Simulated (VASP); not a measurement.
# NaF (Fm-3m) in VASP: a series of runs

The runs below take NaF through relaxation of cell and atoms, with r2SCAN.

Everything below comes from runs of VASP 6.6.1. Logs are shortened: lines on timing, memory, paths and dates and some standing lists are left out, and cuts for length are marked.

### 1 The cell of the first run

Symmetry: Fm-3m, No. 225, cubic system. The conventional cell has a = 4.594 Å, b = 4.594 Å, c = 4.594 Å, α = 90.00°, β = 90.00°, γ = 90.00°. Within 3.0 Å of Na (site symmetry m-3m) lie 6 F at 2.30 Å. F (site symmetry m-3m) has 6 Na at 2.30 Å within 3.0 Å.

### 2 Relaxation of cell and atoms, r2SCAN, target pressure -2 GPa, at which the enthalpy is minimised

POSCAR reads:

```
NaF
1.0
    2.2970715533      2.2970715533      0.0000000000
   -2.2970715533      2.2970715533      0.0000000000
    0.0000000000      2.2970715533      2.2970715533
Na F
1 1
Direct
    0.0000000000      0.0000000000      0.0000000000
    0.5000000000      0.5000000000      0.0000000000
```

INCAR.step1 reads:

```
SYSTEM = NaF
PREC     = Accurate       ! precision mode
ENCUT    = 1250           ! plane-wave cutoff, eV
ISMEAR   = 0              ! smearing method
SIGMA    = 0.01           ! smearing width, eV
LREAL    = .FALSE.        ! projectors in reciprocal space
LASPH    = .TRUE.         ! aspherical terms in the spheres
NELM     = 120            ! most SCF steps
GGA      = PE             ! functional
ALGO     = Normal         ! electronic algorithm
EDIFF    = 1E-5           ! SCF threshold, eV
LWAVE    = .TRUE.         ! write WAVECAR
LCHARG   = .FALSE.        ! write CHGCAR
GGA_COMPAT= .FALSE.      
IBRION   = 2              ! ionic algorithm
ISIF     = 3              ! what is computed and relaxed
EDIFFG   = -0.005         ! ionic threshold
NELMIN   = 4            
NSW      = 100            ! ionic steps
```

INCAR.step2 reads:

```
SYSTEM = NaF
PREC     = Accurate       ! precision mode
ENCUT    = 1250           ! plane-wave cutoff, eV
EDIFF    = 1E-7           ! SCF threshold, eV
ISMEAR   = 0              ! smearing method
SIGMA    = 0.01           ! smearing width, eV
LREAL    = .FALSE.        ! projectors in reciprocal space
LASPH    = .TRUE.         ! aspherical terms in the spheres
NELM     = 120            ! most SCF steps
ALGO     = Normal         ! electronic algorithm
ISIF     = 3              ! what is computed and relaxed
LWAVE    = .FALSE.        ! write WAVECAR
LCHARG   = .FALSE.        ! write CHGCAR
METAGGA  = R2SCAN         ! meta-GGA
LMIXTAU  = .TRUE.       
IBRION   = 2              ! ionic algorithm
NSW      = 100            ! ionic steps
EDIFFG   = -0.002         ! ionic threshold
PSTRESS  = -20.0        
ISTART   = 1            
GGA_COMPAT= .FALSE.      
NELMIN   = 4
```

KPOINTS reads:

```
regular mesh
0
G
  8 8 8
  0 0 0
```

Potentials or basis: VASP PAW PBE potentials, release 64 (Na_sv, F).

Command:

```sh
cat potpaw_PBE.64/Na_sv/POTCAR potpaw_PBE.64/F/POTCAR > POTCAR
cp INCAR.step1 INCAR
mpirun -np 1 vasp_std > vasp.out
cp INCAR.step2 INCAR
mpirun -np 1 vasp_std > vasp.out
```

OUTCAR:

```text
SYSTEM = NaF
   PREC = Accurate
   ENCUT = 1250
   EDIFF = 1E-7
   ISMEAR = 0
   LREAL = .FALSE.
   LASPH = .TRUE.
   NELM = 120
   ISIF = 3
   METAGGA = R2SCAN
   IBRION = 2
   NSW = 100
   EDIFFG = -0.002
   PSTRESS = -20.0
   ISTART = 1
   NELMIN = 4

 ion  position               nearest neighbor table
   1  0.000  0.000  0.000-
   2  0.500  0.500  0.000-

  LATTYP: Found a face centered cubic cell.
 ALAT       =     4.5941431066

  Lattice vectors:

 A1 = (   0.0000000000,   2.2970715533,   2.2970715533)
 A2 = (   2.2970715533,   0.0000000000,   2.2970715533)
 A3 = (   2.2970715533,   2.2970715533,   0.0000000000)

Analysis of symmetry for initial positions (statically):
=====================================================================
 Subroutine PRICEL returns:
 Original cell was already a primitive cell.

 Routine SETGRP: Setting up the symmetry group for a
 face centered cubic supercell.

 Subroutine GETGRP returns: Found 48 space group operations
 (whereof 48 operations were pure point group operations)
 out of a pool of 48 trial point group operations.

The static configuration has the point symmetry O_h .

Analysis of symmetry for dynamics (positions and initial velocities):
=====================================================================
 Subroutine PRICEL returns:
 Original cell was already a primitive cell.

 Routine SETGRP: Setting up the symmetry group for a
 face centered cubic supercell.

 Subroutine GETGRP returns: Found 48 space group operations
 (whereof 48 operations were pure point group operations)
 out of a pool of 48 trial point group operations.

The dynamic configuration has the point symmetry O_h .

 Subroutine INISYM returns: Found 48 space group operations
 (whereof 48 operations are pure point group operations),
 and found     1 'primitive' translations

----------------------------------------------------------------------------------------

                                     Primitive cell

  volume of cell :      24.2412

  direct lattice vectors                    reciprocal lattice vectors
     2.297071553  2.297071553  0.000000000     0.217668448  0.217668448 -0.217668448
    -2.297071553  2.297071553  0.000000000    -0.217668448  0.217668448 -0.217668448
     0.000000000  2.297071553  2.297071553     0.000000000  0.000000000  0.435336896

  length of vectors
     3.248549744  3.248549744  3.248549744     0.377012811  0.377012811  0.435336896

  position of ions in fractional coordinates (direct lattice)
     0.000000000  0.000000000  0.000000000
     0.500000000  0.500000000  0.000000000

  ion indices of the primitive-cell ions
   primitive index   ion index
                 1           1
                 2           2

----------------------------------------------------------------------------------------

 KPOINTS: regular mesh

Automatic generation of k-mesh.
 Grid dimensions read from file:
 generate k-points for:    8    8    8

 Generating k-lattice:

  Cartesian coordinates                     Fractional coordinates (reciprocal lattice)
     0.027208556  0.027208556 -0.027208556     0.125000000  0.000000000  0.000000000
    -0.027208556  0.027208556 -0.027208556     0.000000000  0.125000000  0.000000000
     0.000000000  0.000000000  0.054417112     0.000000000  0.000000000  0.125000000

  Length of vectors
     0.047126601  0.047126601  0.054417112

  Shift w.r.t. Gamma in fractional coordinates (k-lattice)
     0.000000000  0.000000000  0.000000000

 Subroutine IBZKPT returns following result:
 ===========================================

 Found     29 irreducible k-points:

 Following reciprocal coordinates:
            Coordinates               Weight
  0.000000  0.000000  0.000000      1.000000
  0.125000  0.000000  0.000000      8.000000
  0.250000  0.000000  0.000000      8.000000
  0.375000  0.000000  0.000000      8.000000
  0.500000  0.000000  0.000000      4.000000
  0.125000  0.125000  0.000000     12.000000
[... 16 lines left out ...]
  0.375000  0.250000  0.125000     48.000000
  0.500000  0.250000  0.125000     24.000000
 [... further k-points ...]
   k-points           NKPTS =     29   k-points in BZ     NKDIM =     29   number of bands    NBANDS=     12
   number of dos      NEDOS =    301   number of ions     NIONS =      2
   total plane-waves  NPLWV =  64000
   dimension x,y,z NGX =    40 NGY =   40 NGZ =   40
   dimension x,y,z NGXF=    80 NGYF=   80 NGZF=   80
   ions per type =               1   1
   NGX,Y,Z   is equivalent  to a cutoff of  20.47, 20.47, 20.47 a.u.
   NGXF,Y,Z  is equivalent  to a cutoff of  40.94, 40.94, 40.94 a.u.
 SYSTEM =  NaF
   PREC   = accura    normal or accurate (medium, high low for compatibility)
   ISTART =      1    job   : 0-new  1-cont  2-samecut
   ICHARG =      0    charge: 1-file 2-atom 10-const
   ISPIN  =      1    spin polarized calculation?
   LNONCOLLINEAR =      F non collinear calculations
   LSORBIT =      F    spin-orbit coupling
[... 16 lines left out ...]
   EMIN   =  10.00;   EMAX   =-10.00  energy-range for DOS
   EFERMI =   0.00;   METHOD = LEGACY
   ISMEAR =     0;   SIGMA  =   0.01  broadening in eV -4-tet -1-fermi 0-gaus
   EFERMI_NEDOS =   21; number of points for ismear=-14 and -15
   IALGO  =     38    algorithm
   IMIX   =      4    mixing-type and parameters
     AMIX     =   0.40;   BMIX     =  1.00
     AMIX_MAG =   1.60;   BMIX_MAG =  1.00
  volume/ion in A,a.u.               =      12.12        81.79
  Fermi-wavevector in a.u.,A,eV,Ry     =   1.425379  2.693575 27.643022  2.031705
  Thomas-Fermi vector in A             =   2.545769
   LORBIT       =      0    0 simple, 1 ext, 2 COOP (PROOUT), +10 PAW based schemes
   METAGGA = R2SCAN    functional components
   LHFCALC =     F    Hartree Fock is set to
   AEXX    =    0.0000 exact exchange contribution
   IVDW    =     0    specifies the selected vdW correction
   LEPSILON=     F    determine dielectric tensor
   LRPA    =     F    only Hartree local field effects (RPA)
 conjugate gradient relaxation of ions
 non-spin polarized calculation
 Gauss-broadening in eV      SIGMA  =   0.01
  energy-cutoff  :     1250.00
  volume of cell :       24.24
 maximum number of plane-waves:      2468
 NGX is ok and might be reduce to    40

--------------------------------------- Ionic step        1  -------------------------------------------

 number of electron      16.0000002 magnetization

 Free energy of the ion-electron system (eV)
  ---------------------------------------------------
  ext. energy  EPLUGINS =         0.00000000
  ---------------------------------------------------
  free energy    TOTEN  =       -12.56934731 eV

  energy without entropy =      -12.56934731  energy(sigma->0) =      -12.56934731

 E-fermi :  -2.1701     XC(G=0):  -9.6852

 val. band max:       -2.2142702195   @ k =   0.0000   0.0000   0.0000
 cond. band min:       5.0636353990   @ k =   0.0000   0.0000   0.0000
 fundamental gap:      7.2779056185
 Fermi energy:        -2.1701210239

 k-point     1 :       0.0000    0.0000    0.0000
  band No.  band energies     occupation
      1     -51.2321      2.00000
      2     -22.5456      2.00000
      3     -21.6070      2.00000
      4     -21.6070      2.00000
      5     -21.6070      2.00000
      6      -2.2143      2.00000
      7      -2.2143      2.00000
      8      -2.2143      2.00000
      9       5.0636      0.00000
     10      18.0610      0.00000
     11      18.0610      0.00000
     12      18.0610      0.00000

 k-point     2 :       0.1250    0.0000    0.0000
  band No.  band energies     occupation
      1     -51.2301      2.00000
      2     -22.6228      2.00000
      3     -21.6087      2.00000
      4     -21.6087      2.00000
      5     -21.5105      2.00000
      6      -2.5063      2.00000
      7      -2.2541      2.00000
      8      -2.2541      2.00000
      9       5.6175      0.00000
     10      16.1628      0.00000
     11      18.3239      0.00000
     12      18.3239      0.00000
[... 435 lines left out ...]
  FREE ENERGIE OF THE ION-ELECTRON SYSTEM (eV)
  ---------------------------------------------------
  free  energy   TOTEN  =       -12.5629776178 eV

  energy  without entropy=      -12.5629776178  energy(sigma->0) =      -12.56297762

  enthalpy is  TOTEN    =       -12.8776986335 eV   P V=       -0.3147210156

--------------------------------------- Ionic step        4  -------------------------------------------

 number of electron      16.0000001 magnetization

 Free energy of the ion-electron system (eV)
  ---------------------------------------------------
  ext. energy  EPLUGINS =         0.00000000
  ---------------------------------------------------
  free energy    TOTEN  =       -12.56322386 eV

  energy without entropy =      -12.56322386  energy(sigma->0) =      -12.56322386

 E-fermi :  -2.2607     XC(G=0):  -9.4834

 val. band max:       -2.3905242914   @ k =   0.0000   0.0000   0.0000
 cond. band min:       4.6697723191   @ k =   0.0000   0.0000   0.0000
 fundamental gap:      7.0602966106
 Fermi energy:        -2.2606559096

 k-point     1 :       0.0000    0.0000    0.0000
  band No.  band energies     occupation
      1     -51.5202      2.00000
      2     -22.6595      2.00000
      3     -21.8994      2.00000
      4     -21.8994      2.00000
      5     -21.8994      2.00000
      6      -2.3905      2.00000
      7      -2.3905      2.00000
      8      -2.3905      2.00000
      9       4.6698      0.00000
     10      17.5968      0.00000
     11      17.5968      0.00000
     12      17.5968      0.00000

 k-point     2 :       0.1250    0.0000    0.0000
  band No.  band energies     occupation
      1     -51.5186      2.00000
      2     -22.7415      2.00000
      3     -21.9010      2.00000
      4     -21.9010      2.00000
      5     -21.7999      2.00000
      6      -2.6677      2.00000
      7      -2.4274      2.00000
      8      -2.4274      2.00000
      9       5.2085      0.00000
     10      15.7161      0.00000
     11      17.8432      0.00000
     12      17.8432      0.00000
[... 352 lines left out ...]
 POSITION                                       TOTAL-FORCE (eV/Angst)
 -----------------------------------------------------------------------------------
      0.00000      0.00000     -0.00000         0.000000     -0.000000      0.000000
      0.00000      2.32673     -0.00000        -0.000000      0.000000      0.000000
 -----------------------------------------------------------------------------------
    total drift:                                0.000000     -0.000000     -0.000000

  FREE ENERGIE OF THE ION-ELECTRON SYSTEM (eV)
  ---------------------------------------------------
  free  energy   TOTEN  =       -12.5632238576 eV

  energy  without entropy=      -12.5632238576  energy(sigma->0) =      -12.56322386

  enthalpy is  TOTEN    =       -12.8776993942 eV   P V=       -0.3144755366

 reached required accuracy - stopping structural energy minimisation
```

It took 6.2 min on 1 thread of Intel Xeon Platinum 8375C at 2.90GHz (Ice Lake), shared host; peak memory 0.27 GiB.

Results:

| Property | Result |
| --- | --- |
| Free energy | -12.5632 eV |
| Relaxed volume | 12.60 Å³/atom |
| Relaxed cell | a = 3.290 Å, b = 3.290 Å, c = 3.290 Å, α = 60.00°, β = 60.00°, γ = 90.00° |
| Space group after relaxing (to 0.1 Å) | Fm-3m (No. 225) |
| Energy change on relaxing (the run minimises the enthalpy) | +3.1 meV/atom |
| Ionic steps | 4 |
| Pressure after relaxing | -2.0 GPa |
| Band gap on the k mesh | 7.06 eV |

The path:
```
step  energy change (eV)  largest force (eV/Å)  pressure (GPa)  volume (Å³)
   1              0.0000                0.0000           -0.01        24.24
   2              0.0020                0.0000           -1.17        24.77
   3              0.0064                0.0000           -2.03        25.21
   4              0.0061                0.0000           -1.99        25.19
```

Final structure:
```
Na F
1.0
     2.32673    2.32673    0.00000
    -2.32673    2.32673    0.00000
     0.00000    2.32673    2.32673
Na F
1 1
Direct
  0.00000 0.00000 0.00000
  0.50000 0.50000 0.00000
```

Levels at points of the mesh, in eV from the valence-band top:
| k point | band 4 | band 5 | band 6 | band 7 | band 8 | band 9 | band 10 | band 11 | band 12 |
| --- | --- | --- | --- | --- | --- | --- | --- | --- | --- |
| (0.00, 0.00, 0.00) | -19.51 | -19.51 | 0.00 | 0.00 | 0.00 | 7.06 | 19.99 | 19.99 | 19.99 |
| (0.50, 0.00, 0.00) | -19.52 | -19.00 | -1.53 | -0.25 | -0.25 | 11.53 | 13.33 | 21.23 | 21.23 |
| (0.50, 0.50, 0.00) | -19.56 | -19.56 | -1.25 | -0.40 | -0.40 | 13.94 | 14.05 | 14.70 | 20.90 |

Caveat: the cell is relaxed towards a set pressure, so the run minimises the enthalpy, not the energy; the PAW data sets were made with another functional, which shifts forces and pressure a little. Zero-point motion and thermal expansion aren't in these numbers.

### 3 Relaxation of cell and atoms, r2SCAN, target pressure 2 GPa, at which the enthalpy is minimised

POSCAR is that of step 2.

INCAR.step1 reads:

```
ALGO = Normal
EDIFF = 1E-5
EDIFFG = -0.005
ENCUT = 1250
GGA = PE
GGA_COMPAT = F
IBRION = 2
ISIF = 3
ISMEAR = 0
LASPH = T
LCHARG = F
LREAL = F
LWAVE = T
NELM = 120
NELMIN = 4
NSW = 100
PREC = Accurate
SIGMA = 0.01
```

INCAR.step2 reads:

```
ALGO = Normal
EDIFF = 1E-7
EDIFFG = -0.002
ENCUT = 1250
GGA_COMPAT = F
IBRION = 2
ISIF = 3
ISMEAR = 0
ISTART = 1
LASPH = T
LCHARG = F
LMIXTAU = T
LREAL = F
LWAVE = F
METAGGA = R2SCAN
NELM = 120
NELMIN = 4
NSW = 100
PREC = Accurate
PSTRESS = 20.0
SIGMA = 0.01
```

KPOINTS reads:

```
k-points
0
Gamma
  8 8 8
```

Potentials or basis: VASP PAW PBE potentials, release 64 (Na_sv, F).

Command:

```sh
cat potpaw_PBE.64/Na_sv/POTCAR potpaw_PBE.64/F/POTCAR > POTCAR
cp INCAR.step1 INCAR
mpirun -np 1 vasp_std > vasp.out
cp INCAR.step2 INCAR
mpirun -np 1 vasp_std > vasp.out
```

It took 3.6 min on 1 thread of Intel Xeon 6975P-C (Granite Rapids), shared host; peak memory 0.27 GiB.

Results (log left out):

```
Free energy                                                : -12.5646 eV
Relaxed volume                                             : 11.73 Å³/atom
Relaxed cell                                               : a = 3.213 Å, b = 3.213 Å, c = 3.213 Å, α = 60.00°, β = 60.00°, γ = 90.00°
Space group after relaxing (to 0.1 Å)                      : Fm-3m (No. 225)
Energy change on relaxing (the run minimises the enthalpy) : +2.3 meV/atom
Ionic steps                                                : 3
Pressure after relaxing                                    : 2.0 GPa
Band gap on the k mesh                                     : 7.47 eV
```

Step by step:
| step | energy change (eV) | largest force (eV/Å) | pressure (GPa) | volume (Å³) |
| --- | --- | --- | --- | --- |
| 1 | 0.0000 | 0.0000 | -0.01 | 24.24 |
| 2 | 0.0021 | 0.0000 | 1.29 | 23.71 |
| 3 | 0.0047 | 0.0000 | 1.98 | 23.46 |

Final structure:
```cif
data_structure
_symmetry_space_group_name_H-M 'P 1'
_symmetry_Int_Tables_number 1
_cell_length_a 3.2130
_cell_length_b 3.2130
_cell_length_c 3.2130
_cell_angle_alpha 60.000
_cell_angle_beta 60.000
_cell_angle_gamma 90.000
_cell_volume 23.46
loop_
_atom_site_label
_atom_site_type_symbol
_atom_site_fract_x
_atom_site_fract_y
_atom_site_fract_z
_atom_site_occupancy
Na1 Na 0.00000 0.00000 0.00000 1
F1 F 0.50000 0.50000 0.00000 1
```

Levels at points of the mesh, in eV from the valence-band top:
```csv
k point,band 5,band 6,band 7,band 8,band 9,band 10,band 11,band 12
"(0.00, 0.00, 0.00)",-19.30,0.00,0.00,0.00,7.47,20.52,20.52,20.52
"(0.50, 0.00, 0.00)",-18.77,-1.68,-0.28,-0.28,12.00,13.97,22.04,22.04
"(0.50, 0.50, 0.00)",-19.36,-1.36,-0.43,-0.43,14.32,14.57,15.44,21.88
```

Caveat: the cell is relaxed towards a set pressure, so the run minimises the enthalpy, not the energy; the PAW data sets were made with another functional, which shifts forces and pressure a little.

### 4 Relaxation of cell and atoms, r2SCAN, target pressure 4 GPa, at which the enthalpy is minimised

POSCAR is that of step 3.

INCAR.step1 reads:

```
PREC = Accurate
ENCUT = 1250
ISMEAR = 0
SIGMA = 0.01
LREAL = False
LASPH = True
NELM = 120
GGA = PE
ALGO = Normal
EDIFF = 1E-5
LWAVE = True
LCHARG = False
GGA_COMPAT = False
IBRION = 2
ISIF = 3
EDIFFG = -0.005
NELMIN = 4
NSW = 100
```

INCAR.step2 reads:

```
PREC = Accurate
ENCUT = 1250
EDIFF = 1E-7
ISMEAR = 0
SIGMA = 0.01
LREAL = False
LASPH = True
NELM = 120
ALGO = Normal
ISIF = 3
LWAVE = False
LCHARG = False
METAGGA = R2SCAN
LMIXTAU = True
IBRION = 2
NSW = 100
EDIFFG = -0.002
PSTRESS = 40.0
ISTART = 1
GGA_COMPAT = False
NELMIN = 4
```

KPOINTS reads:

```
Automatic mesh
0
Gamma
  8 8 8
```

Command:

```sh
cat potpaw_PBE.64/Na_sv/POTCAR potpaw_PBE.64/F/POTCAR > POTCAR
cp INCAR.step1 INCAR
mpirun -np 1 vasp_std > vasp.out
cp INCAR.step2 INCAR
mpirun -np 1 vasp_std > vasp.out
```

Run time: 9.1 min. Hardware: 1 thread of Intel Xeon Platinum 8375C at 2.90GHz (Ice Lake), shared host; peak memory 0.28 GiB.

The run converged. Its results:

* Free energy: -12.5520 eV
* Relaxed volume: 11.39 Å³/atom
* Relaxed cell: a = 3.182 Å, b = 3.182 Å, c = 3.182 Å, α = 60.00°, β = 60.00°, γ = 90.00°
* Space group after relaxing (to 0.1 Å): Fm-3m (No. 225)
* Energy change on relaxing (the run minimises the enthalpy): +8.7 meV/atom
* Ionic steps: 5
* Pressure after relaxing: 4.0 GPa
* Band gap on the k mesh: 7.65 eV

Step by step:
| step | energy change (eV) | largest force (eV/Å) | pressure (GPa) | volume (Å³) |
| --- | --- | --- | --- | --- |
| 1 | 0.0000 | 0.0000 | -0.01 | 24.24 |
| 2 | 0.0085 | 0.0000 | 2.72 | 23.19 |
| 3 | 0.0169 | 0.0000 | 3.95 | 22.79 |
| 4 | 0.0176 | 0.0000 | 4.04 | 22.76 |
| 5 | 0.0173 | 0.0000 | 4.01 | 22.77 |

Final structure:
```
Na F
1.0
     2.24974    2.24974    0.00000
    -2.24974    2.24974    0.00000
     0.00000    2.24974    2.24974
Na F
1 1
Direct
  0.00000 0.00000 0.00000
  0.50000 0.50000 0.00000
```

Levels at points of the mesh, in eV from the valence-band top:
```tsv
k point	band 5	band 6	band 7	band 8	band 9	band 10	band 11	band 12
(0.00, 0.00, 0.00)	-19.21	0.00	0.00	0.00	7.65	20.74	20.74	20.74
(0.50, 0.00, 0.00)	-18.67	-1.75	-0.30	-0.30	12.20	14.25	22.38	22.38
(0.50, 0.50, 0.00)	-19.28	-1.41	-0.45	-0.45	14.43	14.84	15.76	22.30
```

Caveat: the cell is relaxed towards a set pressure, so the run minimises the enthalpy, not the energy; the PAW data sets were made with another functional, which shifts forces and pressure a little.

### 5 Summary

```csv
cell,gap on the mesh (eV),pressure (GPa)
relaxed to -2 GPa,7.06,-2.0
relaxed to 2 GPa,7.47,2.0
relaxed to 4 GPa,7.65,4.0
```

Alike in all rows: task relaxation of cell and atoms; level r2SCAN; potentials or basis VASP PAW PBE potentials, release 64 (Na_sv, F); no spin polarisation; k mesh 8 × 8 × 8; cutoff (eV) 1250; smearing gaussian 0.01 eV.

Caveats: the cell is relaxed towards a set pressure, so the run minimises the enthalpy, not the energy; the PAW data sets were made with another functional, which shifts forces and pressure a little.

Absolute energies hang on the potentials; compare differences alone.
